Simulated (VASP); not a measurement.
## P: relaxation of cell and atoms with PBEsol+D3(BJ)

P:

```
P
1.0
     1.63217    0.94233    2.66533
    -1.63217    0.94233    2.66533
     0.00000   -1.88467    2.66533
P
2
Direct
  0.25000 0.25000 0.25000
  0.75000 0.75000 0.75000
```

This isn't the form of P at room conditions, which is orthorhombic.

```yaml
Program: VASP 6.6.1
Task: relaxation of cell and atoms
Functional: PBEsol
Dispersion: D3(BJ)
Potentials_or_basis: VASP PAW PBE potentials, release 64 (P)
Cutoff: 500 eV
k_mesh: 16 × 16 × 16
Occupations: gaussian, width 0.1 eV
Spin: no spin polarisation
Target_pressure: 18.75 GPa
Dipole_correction: no
Further_INCAR_settings: ALGO = Normal; EDIFF = 1e-07; IBRION = 2; EDIFFG = -0.004; NSW = 70; ISIF = 3
```

The relaxed volume is 12.31 Å³/atom. The relaxed cell is a = 3.265 Å, b = 3.265 Å, c = 3.265 Å, α = 60.00°, β = 60.00°, γ = 60.00°. The space group after relaxing (to 0.1 Å) is Pm-3m (No. 221), the energy change on relaxing (the run minimises the enthalpy) is -0.8 meV/atom and the ionic steps are 3. The pressure after relaxing is 18.8 GPa. The band gap on the k mesh is zero (bands 5 and 6 overlap by 3.61 eV) and the dispersion energy per atom is -0.462 eV.

Step by step:
| step | energy change (eV) | largest force (eV/Å) | pressure (GPa) | volume (Å³) |
| --- | --- | --- | --- | --- |
| 1 | 0.0000 | 0.0000 | 18.88 | 24.60 |
| 2 | -0.0043 | 0.0000 | 18.57 | 24.63 |
| 3 | -0.0017 | 0.0000 | 18.76 | 24.61 |

Final structure:
```cif
data_structure
_symmetry_space_group_name_H-M 'P 1'
_symmetry_Int_Tables_number 1
_cell_length_a 3.2650
_cell_length_b 3.2650
_cell_length_c 3.2650
_cell_angle_alpha 60.000
_cell_angle_beta 60.000
_cell_angle_gamma 60.000
_cell_volume 24.61
loop_
_atom_site_label
_atom_site_type_symbol
_atom_site_fract_x
_atom_site_fract_y
_atom_site_fract_z
_atom_site_occupancy
P1 P 0.25000 0.25000 0.25000 1
P2 P 0.75000 0.75000 0.75000 1
```

Levels at points of the mesh, in eV from the Fermi level:
| k point | band 2 | band 3 | band 4 | band 5 | band 6 | band 7 | band 8 | band 9 |
| --- | --- | --- | --- | --- | --- | --- | --- | --- |
| (0.00, 0.00, 0.00) | -2.34 | -2.34 | -2.34 | 0.53 | 4.03 | 4.03 | 4.03 | 5.99 |
| (0.50, 0.00, 0.00) | -13.54 | -1.68 | -1.68 | -1.68 | -1.68 | 2.07 | 2.07 | 12.81 |
| (0.50, 0.50, 0.00) | -10.26 | -7.25 | -6.14 | -6.14 | -0.23 | 9.58 | 9.60 | 9.60 |

Wall time 28 s on 1 thread of Intel Xeon 8481C, on a shared host, peak memory 0.16 GiB.

Caveat: the cell is relaxed towards a set pressure, so the run minimises the enthalpy, not the energy; the PAW data sets were made with another functional, which shifts forces and pressure a little.
